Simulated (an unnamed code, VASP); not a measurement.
## Mg in VASP and in the unnamed code

File INCAR:

```
SYSTEM = Mg
PREC = Accurate ; ENCUT = 520
EDIFF = 1E-6 ; ISMEAR = 0
SIGMA = 0.15 ; LREAL = .False.
LASPH = .True. ; NELM = 100
ALGO = Fast ; ISIF = 2
LWAVE = .False. ; LCHARG = .True.
GGA = PE ; LELF = .True.
LVHAR = .True. ; NBANDS = 7
```

File KPOINTS:

```
regular mesh
0
Gamma
  18 18 16
  0 0 0
```

Contents of POSCAR:

```
Mg
1.0
    3.0502998005      0.0000000000      0.0571931213
   -1.5251499003      2.6416371164     -0.0285965606
    0.0570907044      0.0000000000      3.0448375700
Mg
1
Direct
    0.0000000000      0.0000000000      0.0000000000
```

Input for the unnamed code:

```yaml
crystal:
  lattice:
    - [3.0502998005, 0.0, 0.0571931213]
    - [-1.5251499003, 2.6416371164, -0.0285965606]
    - [0.0570907044, 0.0, 3.04483757]
  atoms:
    - { symbol: Mg, position: [0.0, 0.0, 0.0] }
basis:
  ecutwfc: 420
kpoints:
  mp_grid: { grid: [18, 18, 16] }
hamiltonian:
  xc: pbe
scf:
  occupations: { method: gaussian, width: 0.15 }
output:
  forces: true
  stress: true
  eigenvalues: true
```

Change from the starting cell: strain +0.0375 x Voigt [0, 0, 0, 0, 1, 0], atoms carried along.

Alike in both runs: task single point; functional PBE; k mesh 18 × 18 × 16; occupations gaussian, width 0.15 eV; no spin polarisation.

|  | VASP | unnamed code |
| --- | --- | --- |
| version | VASP 6.6.1 | unnamed code |
| potentials or method | VASP PAW PBE potentials, release 64 (Mg) | scalar-relativistic, plane waves, PAW |
| plane-wave cutoff (eV) | 520 | 420 |
| valence electrons in the cell | 2 | 10 |

|  | VASP | unnamed code | unnamed code less VASP |
| --- | --- | --- | --- |
| gap on the k mesh at the Fermi level (eV) | none | none | - |
| pressure (GPa) | 1.2 | 1.3 | +0.08 |
| traceless stress, the component that is largest in VASP (GPa) | 0.43 | 0.43 | 0.000 |

A gap of «none» marks a metal or a gap that the smearing closes. The functional is the same, so the differences come from potentials, cutoffs and numerics. VASP's potentials hold 2 valence electrons a cell and the unnamed code's 10, so a difference there can come from the potentials and not from the codes.
